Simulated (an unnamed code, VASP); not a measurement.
B3C2 in VASP and in the unnamed code

```
B C
1.0
     1.36954    0.79071    6.82750
    -1.36954    0.79071    6.82750
     0.00000   -1.58141    6.82750
B C
3 2
Direct
  0.40948 0.40948 0.40948
  0.59052 0.59052 0.59052
  0.00000 0.00000 0.00000
  0.92570 0.92570 0.92570
  0.07430 0.07430 0.07430
```

Change from the starting cell: species swapped into the Li3Ga2 type (R-3m, No. 166).

Alike in both runs: task relaxation of cell and atoms; functional PBE; k mesh 12 × 12 × 12; occupations gaussian, width 0.1 eV; no spin polarisation.

|  | VASP | unnamed code |
| --- | --- | --- |
| version | VASP 6.6.1 | unnamed code |
| potentials or method | VASP PAW PBE potentials, release 64 (B, C) | scalar-relativistic, plane waves, PAW |
| plane-wave cutoff (eV) | 600 | 420 |
| valence electrons in the cell | 17 | 17 |

```csv
,VASP,unnamed code,unnamed code less VASP
"gap on the k mesh at the Fermi level, each at its own relaxed structure (eV)",none,none,-
relaxed volume (Å³/atom),8.88,9.38,+0.501
relaxed length of the cell vector where the two differ most in proportion (Å),7.017,7.392,+0.3757
```

A gap of «none» marks a metal or a gap that the smearing closes. One of these differences is far larger than is usual between the two programs; its cause wasn't traced.

How long it took:

|  | VASP | unnamed code |
| --- | --- | --- |
| wall time | not given | 158 s |
| run on | 1 core | 1 thread |
| processor | Intel Xeon Platinum 8488C (Sapphire Rapids) | Intel Xeon at 2.5 GHz (Skylake/Cascade Lake) |
| launch command | `mpirun -np 1 vasp_std > vasp.out` | `dft run input.yaml --threads 1 --pin off --max-ram 2560MiB --backend cpu --events-out ev --progress --plain --runs-dir out` |

Each run was timed once on a shared host, so it is rough. The unnamed code's time covers its whole relaxation, of 11 steps. The unnamed code was a development build.
